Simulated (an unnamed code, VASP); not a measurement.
# HgTe: VASP beside the unnamed code

Contents of INCAR:

```
SYSTEM = HgTe
ALGO = Normal
EDIFF = 1E-6
ENCUT = 520
GGA = PE
ISIF = 2
ISMEAR = 0
LASPH = .TRUE.
LCHARG = .FALSE.
LREAL = .FALSE.
LWAVE = .FALSE.
NBANDS = 16
NELM = 100
PREC = Accurate
SIGMA = 0.15
```

The input KPOINTS:

```
k-points
0
G
  16 16 16
  0 0 0
```

File POSCAR:

```
HgTe
1.0
    0.0000000000      3.3247980766      3.4079180285
    3.3247980766      0.0000000000      3.4079180285
    3.3247980766      3.3247980766      0.0000000000
Hg Te
1 1
Direct
    0.0000000000      0.0000000000      0.0000000000
    0.7500000000      0.7500000000      0.7500000000
```

Input for the unnamed code:

```yaml
crystal:
  lattice:
    - [0.0, 3.3247980766, 3.4079180285]
    - [3.3247980766, 0.0, 3.4079180285]
    - [3.3247980766, 3.3247980766, 0.0]
  atoms:
    - { symbol: Hg, position: [0.0, 0.0, 0.0] }
    - { symbol: Te, position: [0.75, 0.75, 0.75] }
basis:
  ecutwfc: 420
kpoints:
  mp_grid: { grid: [16, 16, 16] }
hamiltonian:
  xc: pbe
scf:
  occupations: { method: gaussian, width: 0.15 }
output:
  forces: true
  stress: true
  eigenvalues: true
```

Change from the starting cell: strain +0.000 along x and y, +0.025 along z, atoms carried along.

Alike in both runs: task single point; functional PBE; k mesh 16 × 16 × 16; occupations gaussian, width 0.15 eV; no spin polarisation.

|  | VASP | unnamed code |
| --- | --- | --- |
| version | VASP 6.6.1 | unnamed code |
| potentials or method | VASP PAW PBE potentials, release 64 (Hg, Te) | scalar-relativistic, plane waves, PAW |
| plane-wave cutoff (eV) | 520 | 420 |
| valence electrons in the cell | 18 | 36 |

VASP gave:

```
gap on the k mesh at the Fermi level (eV)                     : none
pressure (GPa)                                                : -0.7
traceless stress, the component that is largest in VASP (GPa) : -0.26
```

Problem. Which values does the unnamed code return?

Solution. gap on the k mesh at the Fermi level (eV): none; pressure (GPa): -0.8; traceless stress, the component that is largest in VASP (GPa): -0.26.

A gap of «none» marks a metal or a gap that the smearing closes. VASP's potentials hold 18 valence electrons a cell and the unnamed code's 36, so a difference there can come from the potentials and not from the codes.

Neither program's run includes spin-orbit coupling.

Cost of the runs:

|  | VASP | unnamed code |
| --- | --- | --- |
| wall time | not given | 6.5 s |
| run on | 1 core | 2 threads |
| processor | Intel Xeon Platinum 8259CL (Skylake/Cascade Lake) | AMD EPYC 9R45 (Zen 5) |
| launch command | `mpirun -np 1 vasp_std > vasp.out` | `dft run input.yaml --threads 2 --pin off --max-ram 5120MiB --backend cpu --events-out ev --progress --plain --runs-dir out` |

Each run was timed once on a host shared with other jobs, which can slow it. A run may also have computed things that aren't shown. The unnamed code was a development build.
